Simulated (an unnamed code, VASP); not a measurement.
Two plane-wave programs on GaSb

INCAR

```
PREC = Accurate
ENCUT = 520
EDIFF = 1E-6
ISMEAR = -1
SIGMA = 0.02
LREAL = F
LASPH = T
NELM = 60
ALGO = Normal
ISIF = 2
LWAVE = F
LCHARG = F
GGA = PE
NBANDS = 16
```

Contents of KPOINTS:

```
Automatic mesh
0
Gamma
  8 8 8
```

File POSCAR:

```
GaSb
1.0
    0.0603005335      3.0648617554      3.0648617554
    3.0648617554      0.0603005335      3.0648617554
    3.0648617554      3.0648617554      0.0603005335
Ga Sb
1 1
Direct
    0.0013890048      0.0013890048      0.0013890048
    0.2486109952      0.2486109952      0.2486109952
```

Input for the unnamed code:

```yaml
crystal:
  lattice:
    - [0.0603005335, 3.0648617554, 3.0648617554]
    - [3.0648617554, 0.0603005335, 3.0648617554]
    - [3.0648617554, 3.0648617554, 0.0603005335]
  atoms:
    - { symbol: Ga, position: [0.0013890048, 0.0013890048, 0.0013890048] }
    - { symbol: Sb, position: [0.2486109952, 0.2486109952, 0.2486109952] }
kpoints:
  mp_grid: { grid: [8, 8, 8] }
  band_path:
    path:
      - [0.0, 0.0, 0.0]
      - [-0.5, -0.5, 0.0]
      - [-0.375, -0.375, 0.25]
      - [-0.375, 0.0, 0.375]
      - [0.0, 0.0, 0.5]
      - [-0.5, -0.25, 0.25]
    npoints: 1
hamiltonian:
  xc: pbe
scf:
  occupations: { method: fermi_dirac, width: 0.02 }
  n_extra_bands: 4
output:
  forces: true
  stress: true
  eigenvalues: true
  write_density: true
  write_potential: true
  elf: true
  volumetric_format: npy
```

Change from the starting cell: epitaxial_111 strain -2.0%.

Alike in both runs: task single point; functional PBE; k mesh 8 × 8 × 8; occupations fermi-dirac, width 0.02 eV; no spin polarisation.

|  | VASP | unnamed code |
| --- | --- | --- |
| version | VASP 6.6.1 | unnamed code |
| potentials or method | VASP PAW PBE potentials, release 64 (Ga_d, Sb) | plane waves, PAW |
| plane-wave cutoff (eV) | 520 | 420 |
| valence electrons in the cell | 18 | 28 |

The unnamed code gave:

- pressure (GPa): 3.7
- traceless stress, the component that is largest in VASP (GPa): -0.85
- rms of the force components (eV/Å): 0.012

Question: Estimate VASP's values.

Answer: Pressure (GPa): 3.8; traceless stress, the component that is largest in VASP (GPa): -0.85; rms of the force components (eV/Å): 0.012.

Atom by atom the forces differ by 0.000 eV/Å (rms over components). VASP's potentials hold 18 valence electrons a cell and the unnamed code's 28, so a difference there can come from the potentials and not from the codes.

Neither program's run includes spin-orbit coupling.

Cost of the runs:

- unnamed code: 3 s of wall time on 2 threads of an AMD EPYC 7R13 (Zen 3), started by `dft run input.yaml --threads 2 --pin off --max-ram 29491MiB --backend cpu --events-out ev --progress --plain --runs-dir out`.

Each run was timed once on a host shared with other jobs, which can slow it. A time includes anything else that the run computed. The unnamed code was a development build. These times show the scale of the cost.
